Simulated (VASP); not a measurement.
# Be3Se4 (F-43m) in VASP: a series of runs

Runs on Be3Se4. Level: PBE. Tasks: single point, relaxation of cell and atoms.

All numbers are computed with VASP 6.6.1; they aren't measurements. Logs are shortened: lines on timing, memory, paths and dates and some standing lists are left out, and cuts for length are marked.

### Step 1. The cell of the first run

The structure is cubic, space group F-43m (No. 216). Conventional cell: a = 8.983 Å, b = 8.983 Å, c = 8.983 Å, α = 90.00°, β = 90.00°, γ = 90.00°. Within 4.9 Å of Be (site symmetry -43m) lie 12 Se at 3.70 Å and 10 Be at 3.89 to 4.49 Å. Within 4.9 Å of Be (site symmetry -43m) lie 12 Se at 3.76 Å and 8 Be at 3.89 Å. Within 2.8 Å of Be (site symmetry -43m) lie 4 Se at 2.13 Å. Within 2.9 Å of Se (site symmetry 3m) lie 1 Be at 2.13 Å and 3 Se at 2.87 Å.

The cell was generated, and may not be a known phase.

### Step 2. Single point, PBE

The input, INCAR:

```
PREC     = Accurate       # precision mode
ENCUT    = 600            # plane-wave cutoff, eV
EDIFF    = 1E-6           # SCF threshold, eV
ISMEAR   = 0              # smearing method
SIGMA    = 0.2            # smearing width, eV
LREAL    = False          # projectors in reciprocal space
LASPH    = True           # aspherical terms in the spheres
NELM     = 120            # most SCF steps
ALGO     = Normal         # electronic algorithm
ISIF     = 2              # what is computed and relaxed
LWAVE    = False          # write WAVECAR
LCHARG   = False          # write CHGCAR
GGA      = PE             # functional
NBANDS   = 24             # bands
GGA_COMPAT= False
```

The input, KPOINTS:

```
Automatic mesh
0
Gamma
  4 4 4
```

The input, POSCAR:

```
Be3Se4
1.0
    0.0000000000      4.4915457049      4.4915457049
    4.4915457049      0.0000000000      4.4915457049
    4.4915457049      4.4915457049      0.0000000000
Be Se
3 4
Direct
    0.5000000000      0.5000000000      0.5000000000
    0.2500000000      0.2500000000      0.2500000000
    0.0000000000      0.0000000000      0.0000000000
    0.8630933208      0.8630933208      0.8630933208
    0.8630933208      0.8630933208      0.4107200375
    0.8630933208      0.4107200375      0.8630933208
    0.4107200375      0.8630933208      0.8630933208
```

Potentials or basis: VASP PAW PBE potentials, release 64 (Be, Se).

Command:

```sh
$ cat potpaw_PBE.64/Be/POTCAR potpaw_PBE.64/Se/POTCAR > POTCAR
$ mpirun -np 1 vasp_std > vasp.out
```

OUTCAR:

```text
PREC = Accurate
   ENCUT = 600
   EDIFF = 1E-6
   ISMEAR = 0
   LREAL = False
   LASPH = True
   NELM = 120
   ISIF = 2
   GGA = PE

 ion  position               nearest neighbor table
   1  0.500  0.500  0.500-
   2  0.250  0.250  0.250-
   3  0.000  0.000  0.000-   5 2.13   6 2.13   7 2.13   4 2.13
   4  0.863  0.863  0.863-   3 2.13
   5  0.863  0.863  0.411-   3 2.13
   6  0.863  0.411  0.863-   3 2.13
   7  0.411  0.863  0.863-   3 2.13

  LATTYP: Found a face centered cubic cell.
 ALAT       =     8.9830914098

  Lattice vectors:

 A1 = (   0.0000000000,   4.4915457049,   4.4915457049)
 A2 = (   4.4915457049,   0.0000000000,   4.4915457049)
 A3 = (   4.4915457049,   4.4915457049,   0.0000000000)

Analysis of symmetry for initial positions (statically):
=====================================================================
 Subroutine PRICEL returns:
 Original cell was already a primitive cell.

 Routine SETGRP: Setting up the symmetry group for a
 face centered cubic supercell.

 Subroutine GETGRP returns: Found 24 space group operations
 (whereof 24 operations were pure point group operations)
 out of a pool of 48 trial point group operations.

The static configuration has the point symmetry T_d .

Analysis of symmetry for dynamics (positions and initial velocities):
=====================================================================
 Subroutine PRICEL returns:
 Original cell was already a primitive cell.

 Routine SETGRP: Setting up the symmetry group for a
 face centered cubic supercell.

 Subroutine GETGRP returns: Found 24 space group operations
 (whereof 24 operations were pure point group operations)
 out of a pool of 48 trial point group operations.

The dynamic configuration has the point symmetry T_d .

 Subroutine INISYM returns: Found 24 space group operations
 (whereof 24 operations are pure point group operations),
 and found     1 'primitive' translations

----------------------------------------------------------------------------------------

                                     Primitive cell

  volume of cell :     181.2247

  direct lattice vectors                    reciprocal lattice vectors
     0.000000000  4.491545705  4.491545705    -0.111320252  0.111320252  0.111320252
     4.491545705  0.000000000  4.491545705     0.111320252 -0.111320252  0.111320252
     4.491545705  4.491545705  0.000000000     0.111320252  0.111320252 -0.111320252

  length of vectors
     6.352004852  6.352004852  6.352004852     0.192812332  0.192812332  0.192812332

  position of ions in fractional coordinates (direct lattice)
     0.500000000  0.500000000  0.500000000
     0.250000000  0.250000000  0.250000000
     0.000000000  0.000000000  0.000000000
     0.863093321  0.863093321  0.863093321
     0.863093321  0.863093321  0.410720037
     0.863093321  0.410720037  0.863093321
     0.410720037  0.863093321  0.863093321

  ion indices of the primitive-cell ions
   primitive index   ion index
                 1           1
                 2           2
                 3           3
                 4           4
                 5           5
                 6           6
                 7           7

----------------------------------------------------------------------------------------

 KPOINTS: Automatic mesh

Automatic generation of k-mesh.
 Grid dimensions read from file:
 generate k-points for:    4    4    4

 Generating k-lattice:

  Cartesian coordinates                     Fractional coordinates (reciprocal lattice)
    -0.027830063  0.027830063  0.027830063     0.250000000  0.000000000  0.000000000
     0.027830063 -0.027830063  0.027830063     0.000000000  0.250000000  0.000000000
     0.027830063  0.027830063 -0.027830063     0.000000000  0.000000000  0.250000000

  Length of vectors
     0.048203083  0.048203083  0.048203083

  Shift w.r.t. Gamma in fractional coordinates (k-lattice)
     0.000000000  0.000000000  0.000000000

 Subroutine IBZKPT returns following result:
 ===========================================

 Found      8 irreducible k-points:

 Following reciprocal coordinates:
            Coordinates               Weight
  0.000000  0.000000  0.000000      1.000000
  0.250000  0.000000  0.000000      8.000000
  0.500000  0.000000  0.000000      4.000000
  0.250000  0.250000  0.000000      6.000000
  0.500000  0.250000  0.000000     24.000000
 -0.250000  0.250000  0.000000     12.000000
  0.500000  0.500000  0.000000      3.000000
 -0.250000  0.500000  0.250000      6.000000
   k-points           NKPTS =      8   k-points in BZ     NKDIM =      8   number of bands    NBANDS=     24
   number of dos      NEDOS =    301   number of ions     NIONS =      7
   total plane-waves  NPLWV = 157464
   dimension x,y,z NGX =    54 NGY =   54 NGZ =   54
   dimension x,y,z NGXF=   108 NGYF=  108 NGZF=  108
   ions per type =               3   4
   NGX,Y,Z   is equivalent  to a cutoff of  14.13, 14.13, 14.13 a.u.
[... 53 lines left out ...]
  ---------------------------------------------------
  ext. energy  EPLUGINS =         0.00000000
  ---------------------------------------------------
  free energy    TOTEN  =       -16.58998852 eV

  energy without entropy =      -16.35368427  energy(sigma->0) =      -16.47183639

 E-fermi :   1.4153     XC(G=0):  -8.2424

 val. band max:        1.3532977563   @ k =   0.2500   0.2500   0.0000
 cond. band min:       1.4241558491   @ k =  -0.2500   0.2500   0.0000
 fundamental gap:      0.0708580927
 Fermi energy:         1.4153231263

 k-point     1 :       0.0000    0.0000    0.0000
  band No.  band energies     occupation
      1     -12.8557      2.00000
      2     -10.5315      2.00000
      3     -10.5315      2.00000
      4     -10.5315      2.00000
      5      -5.2812      2.00000
      6      -2.8015      2.00000
[... 16 lines left out ...]
     23       5.9349      0.00000
     24       5.9349      0.00000

 k-point     2 :       0.2500    0.0000    0.0000
  band No.  band energies     occupation
      1     -12.7226      2.00000
      2     -10.8484      2.00000
      3     -10.5446      2.00000
      4     -10.5446      2.00000
      5      -4.7904      2.00000
      6      -2.7711      2.00000
[... 16 lines left out ...]
     23       5.7681      0.00000
     24       5.7681      0.00000

 k-point     3 :       0.5000    0.0000    0.0000
  band No.  band energies     occupation
      1     -12.5456      2.00000
      2     -11.1875      2.00000
      3     -10.5576      2.00000
      4     -10.5576      2.00000
      5      -4.3556      2.00000
      6      -2.3436      2.00000
[... 16 lines left out ...]
     23       5.4848      0.00000
     24       5.4848      0.00000

 k-point     4 :       0.2500    0.2500    0.0000
  band No.  band energies     occupation
      1     -12.6717      2.00000
      2     -10.9347      2.00000
      3     -10.5606      2.00000
      4     -10.5606      2.00000
      5      -4.5748      2.00000
      6      -3.0058      2.00000
[... 16 lines left out ...]
     23       5.5845      0.00000
     24       5.5845      0.00000

 k-point     5 :       0.5000    0.2500    0.0000
  band No.  band energies     occupation
      1     -12.4741      2.00000
      2     -11.2807      2.00000
      3     -10.5854      2.00000
      4     -10.5734      2.00000
      5      -3.9659      2.00000
      6      -2.8009      2.00000
[... 16 lines left out ...]
     23       5.3353      0.00000
     24       5.4499      0.00000

 k-point     6 :      -0.2500    0.2500    0.0000
  band No.  band energies     occupation
      1     -12.5486      2.00000
      2     -11.1634      2.00000
      3     -10.5832      2.00000
      4     -10.5576      2.00000
      5      -4.2023      2.00000
      6      -2.7484      2.00000
[... 16 lines left out ...]
     23       5.4687      0.00000
     24       5.5966      0.00000

 k-point     7 :       0.5000    0.5000    0.0000
  band No.  band energies     occupation
      1     -12.3852      2.00000
      2     -11.4091      2.00000
      3     -10.5891      2.00000
      4     -10.5891      2.00000
      5      -3.6376      2.00000
      6      -3.1623      2.00000
[... 16 lines left out ...]
     23       5.0452      0.00000
     24       5.0452      0.00000

 k-point     8 :      -0.2500    0.5000    0.2500
  band No.  band energies     occupation
      1     -12.3847      2.00000
      2     -11.4076      2.00000
      3     -10.5916      2.00000
      4     -10.5907      2.00000
      5      -3.5141      2.00000
      6      -2.8722      2.00000
[... 16 lines left out ...]
     23       5.4050      0.00000
     24       5.4264      0.00000

------------------------ aborting loop because EDIFF is reached ----------------------------------------

  FORCE on cell =-STRESS in cart. coord.  units (eV):
  Direction    XX          YY          ZZ          XY          YZ          ZX
  --------------------------------------------------------------------------------------
  -------------------------------------------------------------------------------------
  Total       -0.4492707     -0.4492707     -0.4492707     -0.0000000     -0.0000000      0.0000000
  in kB       -3.9719267     -3.9719267     -3.9719267     -0.0000000     -0.0000000      0.0000000
  external PRESSURE =      -3.9719267 kB  Pullay stress =       0.0000000 kB

 VOLUME and BASIS-vectors are now :
 -----------------------------------------------------------------------------
  energy-cutoff  :      600.00
  volume of cell :      181.22
      direct lattice vectors                 reciprocal lattice vectors
     0.000000000  4.491545705  4.491545705    -0.111320252  0.111320252  0.111320252
     4.491545705  0.000000000  4.491545705     0.111320252 -0.111320252  0.111320252
     4.491545705  4.491545705  0.000000000     0.111320252  0.111320252 -0.111320252

 POSITION                                       TOTAL-FORCE (eV/Angst)
 -----------------------------------------------------------------------------------
      4.49155      4.49155      4.49155        -0.000000     -0.000000     -0.000000
      2.24577      2.24577      2.24577        -0.000000     -0.000000     -0.000000
      0.00000      0.00000      0.00000        -0.000000     -0.000000     -0.000000
      7.75325      7.75325      7.75325         0.017685      0.017685      0.017685
      5.72139      5.72139      7.75325        -0.017685     -0.017685      0.017685
      5.72139      7.75325      5.72139        -0.017685      0.017685     -0.017685
      7.75325      5.72139      5.72139         0.017685     -0.017685     -0.017685
 -----------------------------------------------------------------------------------
    total drift:                                0.000000      0.000000      0.000000

  FREE ENERGIE OF THE ION-ELECTRON SYSTEM (eV)
  ---------------------------------------------------
  free  energy   TOTEN  =       -16.5899885169 eV

  energy  without entropy=      -16.3536842678  energy(sigma->0) =      -16.47183639
```

It took 1.7 min on 1 thread of Intel Xeon 8481C, shared host; peak memory 0.39 GiB.

Results:

- Free energy: -16.5900 eV
- Pressure: -0.4 GPa
- Largest force: 0.031 eV/Å
- Band gap on the k mesh: zero (bands 15 and 16 overlap by 0.73 eV)

Forces in eV/Å, atoms in the order of the input:
```
Be   0.000  0.000  0.000
Be   0.000  0.000  0.000
Be   0.000  0.000  0.000
Se   0.018  0.018  0.018
Se  -0.018 -0.018  0.018
Se  -0.018  0.018 -0.018
Se   0.018 -0.018 -0.018
```

Caveat: semilocal functionals underestimate gaps, and a narrow one can read as zero.

### Step 3. Single point, PBE

This run uses another cell than the first one, of 33.76 Å³/atom.

The input, INCAR:

```
SYSTEM = Be3Se4
  ALGO = Normal
  EDIFF = 1E-6
  ENCUT = 600
  GGA = PE
  GGA_COMPAT = .FALSE.
  ISIF = 2
  ISMEAR = 0
  LASPH = .TRUE.
  LCHARG = .FALSE.
  LREAL = .FALSE.
  LWAVE = .FALSE.
  NBANDS = 24
  NELM = 120
  PREC = Accurate
  SIGMA = 0.2
```

The input, KPOINTS:

```
k-points
0
G
  4 4 4
  0 0 0
```

The input, POSCAR:

```
Be3Se4
1.0
    0.0000000000      4.9069565059      4.9069565059
    4.9069565059      0.0000000000      4.9069565059
    4.9069565059      4.9069565059      0.0000000000
Be Se
3 4
Direct
    0.2500000000      0.2500000000      0.2500000000
    0.5000000000      0.5000000000      0.5000000000
    0.7500000000      0.7500000000      0.7500000000
    0.6247313321      0.6247313321      0.6247313321
    0.6247313321      0.6247313321      0.1258060036
    0.6247313321      0.1258060036      0.6247313321
    0.1258060036      0.6247313321      0.6247313321
```

Potentials or basis: VASP PAW PBE potentials, release 64 (Be, Se).

Command:

```sh
$ cat potpaw_PBE.64/Be/POTCAR potpaw_PBE.64/Se/POTCAR > POTCAR
$ mpirun -np 1 vasp_std > vasp.out
```

Wall time 79 s (1 thread of Intel Xeon (Emerald Rapids), shared host); peak memory 0.43 GiB.

It converged, with:

| Property | Result |
| --- | --- |
| Free energy | -20.6402 eV |
| Pressure | 0.2 GPa |
| Band gap on the k mesh | zero (bands 15 and 16 overlap by 0.74 eV) |

Levels at points of the mesh, in eV from the Fermi level:
```
           k point  band 12  band 13  band 14  band 15  band 16  band 17
(0.00, 0.00, 0.00)    -0.24    -0.24    -0.24     0.62     0.62     0.62
(0.50, 0.00, 0.00)    -1.17    -1.17    -0.18     0.14     0.14     0.63
(0.50, 0.50, 0.00)    -1.59    -0.70    -0.69     0.08     0.34     0.34
```

Caveat: semilocal functionals underestimate gaps, and a narrow one can read as zero.

### Step 4. Relaxation of cell and atoms, PBE

This run uses another cell than the first one, of 23.50 Å³/atom.

The input, INCAR:

```
  PREC = Accurate
  ENCUT = 600
  EDIFF = 1E-7
  ISMEAR = 0
  SIGMA = 0.2
  LREAL = F
  LASPH = T
  NELM = 120
  ALGO = Normal
  ISIF = 3
  LWAVE = F
  LCHARG = F
  GGA = PE
  IBRION = 2
  NSW = 36
  EDIFFG = -0.08
  GGA_COMPAT = F
  NELMIN = 4
```

The input, KPOINTS:

```
Automatic mesh
0
Gamma
  3 3 3
```

The input, POSCAR:

```
Be3Se4
1.0
    0.0000000000      4.3491691900      4.3491691900
    4.3491691900      0.0000000000      4.3491691900
    4.3491691900      4.3491691900      0.0000000000
Be Se
3 4
Direct
    0.2500000000      0.2500000000      0.2500000000
    0.7500000000      0.7500000000      0.7500000000
    0.0000000000      0.0000000000      0.0000000000
    0.6286607700      0.6286607700      0.6286607700
    0.6286607700      0.6286607700      0.1140176900
    0.6286607700      0.1140176900      0.6286607700
    0.1140176900      0.6286607700      0.6286607700
```

Command:

```sh
$ cat potpaw_PBE.64/Be/POTCAR potpaw_PBE.64/Se/POTCAR > POTCAR
$ mpirun -np 1 vasp_std > vasp.out
```

Wall time 3.7 min (1 thread of Intel Xeon (Emerald Rapids), shared host); peak memory 0.36 GiB.

The run converged. Its results:

```yaml
Free_energy: -17.0594 eV
Relaxed_volume: 24.95 Å³/atom
Relaxed_cell: a = 6.274 Å, b = 6.274 Å, c = 6.274 Å, α = 60.00°, β = 60.00°, γ = 60.00°
Space_group_after_relaxing_to_0.1_Å: F-43m (No. 216)
Energy_gained_by_relaxing: 339.5 meV/atom
Ionic_steps: 6
Pressure_after_relaxing: -0.1 GPa
Largest_force_after_relaxing: 0.039 eV/Å
Band_gap_on_the_k_mesh: zero (bands 15 and 16 overlap by 0.84 eV)
```

Forces in eV/Å, atoms in the order of the input:
```
Be   0.000  0.000  0.000
Be   0.000  0.000  0.000
Be   0.000  0.000  0.000
Se   0.023  0.023  0.023
Se  -0.023 -0.023  0.023
Se  -0.023  0.023 -0.023
Se   0.023 -0.023 -0.023
```

The path:
| step | energy change (eV) | largest force (eV/Å) | pressure (GPa) | volume (Å³) |
| --- | --- | --- | --- | --- |
| 1 | 0.0000 | 5.4957 | 8.81 | 164.53 |
| 2 | -2.0768 | 0.4676 | -3.23 | 197.25 |
| 3 | -2.2571 | 0.4096 | -1.84 | 187.28 |
| 4 | -2.2572 | 0.3592 | -1.94 | 187.76 |
| 5 | -2.3510 | 0.1694 | -1.02 | 180.30 |
| 6 | -2.3762 | 0.0393 | -0.10 | 174.66 |

Final structure:
```
CELL_PARAMETERS angstrom
0.00000 4.43661 4.43661
4.43661 0.00000 4.43661
4.43661 4.43661 0.00000
ATOMIC_POSITIONS crystal
Be 0.25000 0.25000 0.25000
Be 0.75000 0.75000 0.75000
Be 0.00000 0.00000 0.00000
Se 0.61314 0.61314 0.61314
Se 0.61314 0.61314 0.16057
Se 0.61314 0.16057 0.61314
Se 0.16057 0.61314 0.61314
```

Levels at points of the mesh, in eV from the Fermi level:
| k point | band 11 | band 12 | band 13 | band 14 | band 15 | band 16 | band 17 | band 18 | band 19 |
| --- | --- | --- | --- | --- | --- | --- | --- | --- | --- |
| (0.00, 0.00, 0.00) | -2.15 | 0.21 | 0.81 | 0.81 | 0.81 | 1.15 | 1.15 | 1.15 | 1.47 |

Caveat: the k points lie up to 0.41 Å⁻¹ apart in the final cell, too coarse for converged energies and pressures of a metal; the relaxation stopped at a loose force limit of 0.08 eV/Å, so its end isn't a converged minimum.

### Step 5. Summary

```csv
task,cell,k mesh,gap on the mesh (eV),pressure (GPa),largest force (eV/Å)
single point,"a = 6.352 Å, angles 60.0°, 7 atoms, atomic positions A",4 × 4 × 4,none,-0.4,0.03
single point,"a = 6.939 Å, angles 60.0°, 7 atoms, atomic positions B",4 × 4 × 4,none,0.2,-
relaxation of cell and atoms,"relaxed from a = 6.151 Å, angles 60.0°, 7 atoms, atomic positions C",3 × 3 × 3,none,-0.1,0.04
```

Alike in all rows: level PBE; potentials or basis VASP PAW PBE potentials, release 64 (Be, Se); no spin polarisation; cutoff (eV) 600; smearing gaussian 0.2 eV.

Caveats: some runs use coarse meshes; semilocal functionals underestimate gaps, and a narrow one can read as zero (at least some runs); the relaxation stopped at a loose force limit of 0.08 eV/Å, so its end isn't a converged minimum (at least some runs).

Total energies depend on the potentials used, so only differences within one code and one set of settings carry meaning.

The gap in the log of VASP goes by the Fermi energy; the results here count the filled bands.